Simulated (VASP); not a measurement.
# In3PN2 (Immm) in VASP: single point with PBE

Aim: the single point of In3PN2 with PBE.

Everything below comes from runs of VASP 6.6.1. Logs are shortened: lines on timing, memory, paths and dates and some standing lists are left out, and cuts for length are marked.

### Step 1. The cell of the first run

Symmetry: Immm, No. 71, orthorhombic system. Conventional cell: a = 3.364 Å, b = 5.248 Å, c = 10.889 Å, α = 90.00°, β = 90.00°, γ = 90.00°. In (site symmetry mmm) has 4 N at 2.47 Å and 2 P at 2.62 Å and 4 In at 3.30 to 3.36 Å within 3.4 Å. Within 3.0 Å of In (site symmetry mm2) lie 4 N at 2.25 to 2.64 Å and 2 P at 2.72 Å. Within 3.7 Å of P (site symmetry mmm) lie 6 In at 2.62 to 2.72 Å and 2 P at 3.36 Å and 10 N at 3.61 to 3.63 Å. Within 3.0 Å of N (site symmetry mm2) lie 6 In at 2.25 to 2.64 Å.

The cell was generated, and may not be a known phase.

### Step 2. Single point, PBE

INCAR reads:

```
ALGO = Normal ; EDIFF = 1E-6
ENCUT = 600 ; GGA = PE
GGA_COMPAT = F ; ISIF = 2
ISMEAR = 0 ; LASPH = T
LCHARG = T ; LELF = T
LREAL = F ; LVHAR = T
LWAVE = F ; NBANDS = 36
NELM = 120 ; PREC = Accurate
SIGMA = 0.15
```

KPOINTS reads:

```
k-points
0
Gamma
  4 4 4
```

POSCAR reads:

```
In3PN2
1.0
   -1.6819816865      2.6241779925      5.4445999123
    1.6819816865     -2.6241779925      5.4445999123
    1.6819816865      2.6241779925     -5.4445999123
In P N
3 1 2
Direct
    0.0000000000      0.0000000000      0.0000000000
    0.6965997194      0.6965997194      0.0000000000
    0.3034002806      0.3034002806      0.0000000000
    0.5000000000      0.0000000000      0.5000000000
    0.1665341997      0.6665341997      0.5000000000
    0.8334658003      0.3334658003      0.5000000000
```

Potentials or basis: VASP PAW PBE potentials, release 64 (In_d, P, N).

Launch:

```
$ cat potpaw_PBE.64/In_d/POTCAR potpaw_PBE.64/P/POTCAR potpaw_PBE.64/N/POTCAR > POTCAR
$ mpirun -np 1 vasp_std > vasp.out
```

OUTCAR:

```text
EDIFF = 1E-6
   ENCUT = 600
   GGA = PE
   ISIF = 2
   ISMEAR = 0
   LASPH = T
   LREAL = F
   NELM = 120
   PREC = Accurate

 ion  position               nearest neighbor table
   1  0.000  0.000  0.000-   5 2.47   6 2.47   5 2.47   6 2.47   4 2.62   4 2.62   3 3.30   2 3.30
                             3 3.78   2 3.78   2 3.78   3 3.78   2 3.78   3 3.78   2 3.78   3 3.78
   2  0.697  0.697  0.000-   6 2.25   6 2.25   5 2.64   5 2.64   4 2.72   4 2.72   1 3.30   3 3.33
                             3 3.33   3 3.33   3 3.33   1 3.78   1 3.78   1 3.78   1 3.78
   3  0.303  0.303  0.000-   5 2.25   5 2.25   6 2.64   6 2.64   4 2.72   4 2.72   1 3.30   2 3.33
                             2 3.33   2 3.33   2 3.33   1 3.78   1 3.78   1 3.78   1 3.78
   4  0.500  0.000  0.500-   1 2.62   1 2.62   3 2.72   2 2.72   3 2.72   2 2.72
   5  0.167  0.667  0.500-   3 2.25   3 2.25   1 2.47   1 2.47   2 2.64   2 2.64
   6  0.833  0.333  0.500-   2 2.25   2 2.25   1 2.47   1 2.47   3 2.64   3 2.64

  LATTYP: Found a body centered orthorhombic cell.
 ALAT       =     3.3639633730
 B/A-ratio  =     1.5601703714
 C/A-ratio  =     3.2370149782

  Lattice vectors:

 A1 = (  -1.6819816865,   2.6241779925,   5.4445999123)
 A2 = (   1.6819816865,  -2.6241779925,   5.4445999123)
 A3 = (   1.6819816865,   2.6241779925,  -5.4445999123)

Analysis of symmetry for initial positions (statically):
=====================================================================
 Subroutine PRICEL returns:
 Original cell was already a primitive cell.

 Routine SETGRP: Setting up the symmetry group for a
 body centered orthorhombic supercell.

 Subroutine GETGRP returns: Found  8 space group operations
 (whereof  8 operations were pure point group operations)
 out of a pool of  8 trial point group operations.

The static configuration has the point symmetry D_2h.

Analysis of symmetry for dynamics (positions and initial velocities):
=====================================================================
 Subroutine PRICEL returns:
 Original cell was already a primitive cell.

 Routine SETGRP: Setting up the symmetry group for a
 body centered orthorhombic supercell.

 Subroutine GETGRP returns: Found  8 space group operations
 (whereof  8 operations were pure point group operations)
 out of a pool of  8 trial point group operations.

The dynamic configuration has the point symmetry D_2h.

 Subroutine INISYM returns: Found  8 space group operations
 (whereof  8 operations are pure point group operations),
 and found     1 'primitive' translations

----------------------------------------------------------------------------------------

                                     Primitive cell

  volume of cell :      96.1259

  direct lattice vectors                    reciprocal lattice vectors
    -1.681981686  2.624177992  5.444599912     0.000000000  0.190535856  0.091834112
     1.681981686 -2.624177992  5.444599912     0.297268397  0.000000000  0.091834112
     1.681981686  2.624177992 -5.444599912     0.297268397  0.190535856  0.000000000

  length of vectors
     6.273678405  6.273678405  6.273678405     0.211512214  0.311130204  0.353089808

  position of ions in fractional coordinates (direct lattice)
     0.000000000  0.000000000  0.000000000
     0.696599719  0.696599719  0.000000000
     0.303400281  0.303400281  0.000000000
     0.500000000  0.000000000  0.500000000
     0.166534200  0.666534200  0.500000000
     0.833465800  0.333465800  0.500000000

  ion indices of the primitive-cell ions
   primitive index   ion index
                 1           1
                 2           2
                 3           3
                 4           4
                 5           5
                 6           6

----------------------------------------------------------------------------------------

 KPOINTS: k-points

Automatic generation of k-mesh.
 Grid dimensions read from file:
 generate k-points for:    4    4    4

 Generating k-lattice:

  Cartesian coordinates                     Fractional coordinates (reciprocal lattice)
     0.000000000  0.047633964  0.022958528     0.250000000  0.000000000 -0.000000000
     0.074317099  0.000000000  0.022958528     0.000000000  0.250000000  0.000000000
     0.074317099  0.047633964  0.000000000    -0.000000000  0.000000000  0.250000000

  Length of vectors
     0.052878053  0.077782551  0.088272452

  Shift w.r.t. Gamma in fractional coordinates (k-lattice)
     0.000000000  0.000000000  0.000000000

 Subroutine IBZKPT returns following result:
 ===========================================

 Found     18 irreducible k-points:

 Following reciprocal coordinates:
            Coordinates               Weight
  0.000000  0.000000  0.000000      1.000000
  0.250000  0.000000  0.000000      4.000000
  0.500000  0.000000  0.000000      2.000000
  0.000000  0.250000  0.000000      4.000000
  0.250000  0.250000  0.000000      8.000000
  0.500000  0.250000 -0.000000      8.000000
[... 10 lines left out ...]
 -0.250000 -0.250000  0.250000      2.000000
  0.500000  0.500000  0.500000      1.000000
   k-points           NKPTS =     18   k-points in BZ     NKDIM =     18   number of bands    NBANDS=     36
   number of dos      NEDOS =    301   number of ions     NIONS =      6
   total plane-waves  NPLWV = 125000
   dimension x,y,z NGX =    50 NGY =   50 NGZ =   50
   dimension x,y,z NGXF=   100 NGYF=  100 NGZF=  100
   ions per type =               3   1   2
   NGX,Y,Z   is equivalent  to a cutoff of  13.25, 13.25, 13.25 a.u.
   NGXF,Y,Z  is equivalent  to a cutoff of  26.50, 26.50, 26.50 a.u.
 SYSTEM =  unknown system
   PREC   = accura    normal or accurate (medium, high low for compatibility)
   ISTART =      0    job   : 0-new  1-cont  2-samecut
   ICHARG =      2    charge: 1-file 2-atom 10-const
   ISPIN  =      1    spin polarized calculation?
   LNONCOLLINEAR =      F non collinear calculations
   LSORBIT =      F    spin-orbit coupling
   LASPH  =      T    aspherical Exc in radial PAW
   ENCUT  =  600.0 eV  44.10 Ry    6.64 a.u.  12.53 12.53 12.53*2*pi/ulx,y,z
   NELM   =    120;   NELMIN=  2; NELMDL= -5     # of ELM steps
   EDIFF  = 0.1E-05   stopping-criterion for ELM
   LREAL  =      F    real-space projection
   EDIFFG = 0.1E-04   stopping-criterion for IOM
   NSW    =      0    number of steps for IOM
   IBRION =     -1    ionic relax: 0-MD 1-quasi-New 2-CG
   NFREE  =      0    steps in history (QN), initial steepest desc. (CG)
   ISIF   =      2    stress and relaxation
   ISYM   =      2    0-nonsym 1-usesym 2-fastsym
   POTIM  = 0.5000    time-step for ionic-motion
   TEBEG  =    0.0;   TEEND  =   0.0 temperature during run
   PSTRESS=    0.0 pullay stress
   NELECT =      54.0000    total number of electrons
   NUPDOWN=      -1.0000    fix difference up-down
   EMIN   =  10.00;   EMAX   =-10.00  energy-range for DOS
   EFERMI =   0.00;   METHOD = LEGACY
   ISMEAR =     0;   SIGMA  =   0.15  broadening in eV -4-tet -1-fermi 0-gaus
   EFERMI_NEDOS =   21; number of points for ismear=-14 and -15
   IALGO  =     38    algorithm
   IMIX   =      4    mixing-type and parameters
     AMIX     =   0.40;   BMIX     =  1.00
     AMIX_MAG =   1.60;   BMIX_MAG =  1.00
  volume/ion in A,a.u.               =      16.02       108.11
  Fermi-wavevector in a.u.,A,eV,Ry     =   1.350805  2.552651 24.826190  1.824673
  Thomas-Fermi vector in A             =   2.478279
   LORBIT       =      0    0 simple, 1 ext, 2 COOP (PROOUT), +10 PAW based schemes
   GGA     = PE    functional components
   LHFCALC =     F    Hartree Fock is set to
   AEXX    =    0.0000 exact exchange contribution
   IVDW    =     0    specifies the selected vdW correction
   LEPSILON=     F    determine dielectric tensor
   LRPA    =     F    only Hartree local field effects (RPA)
 non-spin polarized calculation
 Gauss-broadening in eV      SIGMA  =   0.15
  energy-cutoff  :      600.00
  volume of cell :       96.13
 maximum number of plane-waves:      3245
   NGX = 25   NGY = 25   NGZ = 25

 number of electron      54.0000001 magnetization

 Free energy of the ion-electron system (eV)
  ---------------------------------------------------
  ext. energy  EPLUGINS =         0.00000000
  ---------------------------------------------------
  free energy    TOTEN  =       -27.63990637 eV

  energy without entropy =      -27.62376153  energy(sigma->0) =      -27.63183395

 E-fermi :   8.4909     XC(G=0): -11.1708

 val. band max:        8.3929803061   @ k =  -0.2500   0.2500   0.2500
 cond. band min:       8.5155346634   @ k =   0.2500   0.5000  -0.0000
 fundamental gap:      0.1225543574
 Fermi energy:         8.4909282662

 k-point     1 :       0.0000    0.0000    0.0000
  band No.  band energies     occupation
      1      -6.9133      2.00000
      2      -6.7253      2.00000
      3      -6.3603      2.00000
      4      -6.1301      2.00000
      5      -6.0517      2.00000
      6      -6.0397      2.00000
[... 28 lines left out ...]
     35      16.8902      0.00000
     36      17.0696      0.00000

 k-point     2 :       0.2500    0.0000    0.0000
  band No.  band energies     occupation
      1      -6.8767      2.00000
      2      -6.6425      2.00000
      3      -6.3037      2.00000
      4      -6.1520      2.00000
      5      -6.0880      2.00000
      6      -6.0757      2.00000
[... 28 lines left out ...]
     35      15.5433      0.00000
     36      15.9955      0.00000

 k-point     3 :       0.5000    0.0000    0.0000
  band No.  band energies     occupation
      1      -6.8152      2.00000
      2      -6.6143      2.00000
      3      -6.2455      2.00000
      4      -6.1732      2.00000
      5      -6.1106      2.00000
      6      -6.1050      2.00000
[... 28 lines left out ...]
     35      14.8921      0.00000
     36      15.0179      0.00000

 k-point     4 :       0.0000    0.2500    0.0000
  band No.  band energies     occupation
      1      -7.0375      2.00000
      2      -6.8005      2.00000
      3      -6.2483      2.00000
      4      -6.1143      2.00000
      5      -6.1115      2.00000
      6      -6.0702      2.00000
[... 28 lines left out ...]
     35      15.1489      0.00000
     36      16.1816      0.00000

 k-point     5 :       0.2500    0.2500    0.0000
  band No.  band energies     occupation
      1      -6.9489      2.00000
      2      -6.7724      2.00000
      3      -6.2691      2.00000
      4      -6.1217      2.00000
      5      -6.0960      2.00000
      6      -6.0736      2.00000
[... 421 lines left out ...]
 k-point    16 :       0.5000   -0.2500    0.2500
  band No.  band energies     occupation
      1      -7.0155      2.00000
      2      -6.4147      2.00000
      3      -6.2683      2.00000
      4      -6.1965      2.00000
      5      -6.1335      2.00000
      6      -6.0965      2.00000
[... 28 lines left out ...]
     35      15.4556      0.00000
     36      15.6823      0.00000

 k-point    17 :      -0.2500   -0.2500    0.2500
  band No.  band energies     occupation
      1      -7.0446      2.00000
      2      -6.5174      2.00000
      3      -6.3135      2.00000
      4      -6.1778      2.00000
      5      -6.0997      2.00000
      6      -6.0663      2.00000
[... 28 lines left out ...]
     35      15.6874      0.00000
     36      16.8229      0.00000

 k-point    18 :       0.5000    0.5000    0.5000
  band No.  band energies     occupation
      1      -7.1231      2.00000
      2      -6.3279      2.00000
      3      -6.3092      2.00000
      4      -6.2060      2.00000
      5      -6.1293      2.00000
      6      -6.0752      2.00000
[... 28 lines left out ...]
     35      14.7332      0.00000
     36      16.0689      0.00000

------------------------ aborting loop because EDIFF is reached ----------------------------------------

  FORCE on cell =-STRESS in cart. coord.  units (eV):
  Direction    XX          YY          ZZ          XY          YZ          ZX
  --------------------------------------------------------------------------------------
  -------------------------------------------------------------------------------------
  Total       -0.0552257     -0.1032789     -0.0932946      0.0000000      0.0000000      0.0000000
  in kB       -0.9204740     -1.7213991     -1.5549865      0.0000000      0.0000000      0.0000000
  external PRESSURE =      -1.3989532 kB  Pullay stress =       0.0000000 kB

 VOLUME and BASIS-vectors are now :
 -----------------------------------------------------------------------------
  energy-cutoff  :      600.00
  volume of cell :       96.13
      direct lattice vectors                 reciprocal lattice vectors
    -1.681981686  2.624177992  5.444599912     0.000000000  0.190535856  0.091834112
     1.681981686 -2.624177992  5.444599912     0.297268397  0.000000000  0.091834112
     1.681981686  2.624177992 -5.444599912     0.297268397  0.190535856  0.000000000

 POSITION                                       TOTAL-FORCE (eV/Angst)
 -----------------------------------------------------------------------------------
      0.00000      0.00000      0.00000         0.000000     -0.000000      0.000000
      0.00000      0.00000      7.58541        -0.000000     -0.000000     -0.020194
      0.00000      0.00000      3.30379         0.000000      0.000000      0.020194
      0.00000      2.62418      0.00000         0.000000     -0.000000      0.000000
      1.68198      0.00000      1.81342        -0.000000     -0.000000     -0.019106
     -0.00000      2.62418      3.63118        -0.000000      0.000000      0.019106
 -----------------------------------------------------------------------------------
    total drift:                                0.000000      0.000000     -0.000000

  FREE ENERGIE OF THE ION-ELECTRON SYSTEM (eV)
  ---------------------------------------------------
  free  energy   TOTEN  =       -27.6399063750 eV

  energy  without entropy=      -27.6237615311  energy(sigma->0) =      -27.63183395
```

Run time: 3.5 min. Hardware: 1 thread of Intel Xeon 8481C, shared host; peak memory 0.38 GiB.

Results:

| Property | Result |
| --- | --- |
| Free energy | -27.6399 eV |
| Pressure | -0.1 GPa |
| Largest force | 0.020 eV/Å |
| Band gap on the k mesh | zero (bands 27 and 28 overlap by 2.12 eV) |

Forces in eV/Å, atoms in the order of the input:
```
In   0.000  0.000  0.000
In   0.000  0.000 -0.020
In   0.000  0.000  0.020
P    0.000  0.000  0.000
N    0.000  0.000 -0.019
N    0.000  0.000  0.019
```

Levels at points of the mesh, in eV from the Fermi level:
```
           k point  band 23  band 24  band 25  band 26  band 27  band 28  band 29  band 30  band 31  band 32
(0.00, 0.00, 0.00)    -1.80    -1.64    -1.51    -1.19    -0.95     0.06     1.90     2.50     5.15     5.32
(0.50, 0.00, 0.00)    -1.89    -1.83    -1.50    -0.91     0.43     1.00     2.48     2.64     4.14     4.48
(0.00, 0.50, 0.00)    -3.23    -2.79    -2.58    -2.52    -1.75    -1.69     1.32     2.65     4.68     4.79
(0.50, 0.50, 0.00)    -3.87    -2.79    -2.76    -0.96    -0.75     1.32     1.50     3.13     4.13     4.38
(0.50, 0.50, 0.50)    -2.46    -2.36    -1.79    -1.64    -1.05     0.61     2.55     3.11     5.19     5.24
```

Caveat: the k points lie up to 0.49 Å⁻¹ apart, too coarse for converged energies and pressures of a metal; spin-orbit coupling is left out, which moves the levels of the heavy elements.

The gap in the log of VASP goes by the Fermi energy; the results here count the filled bands.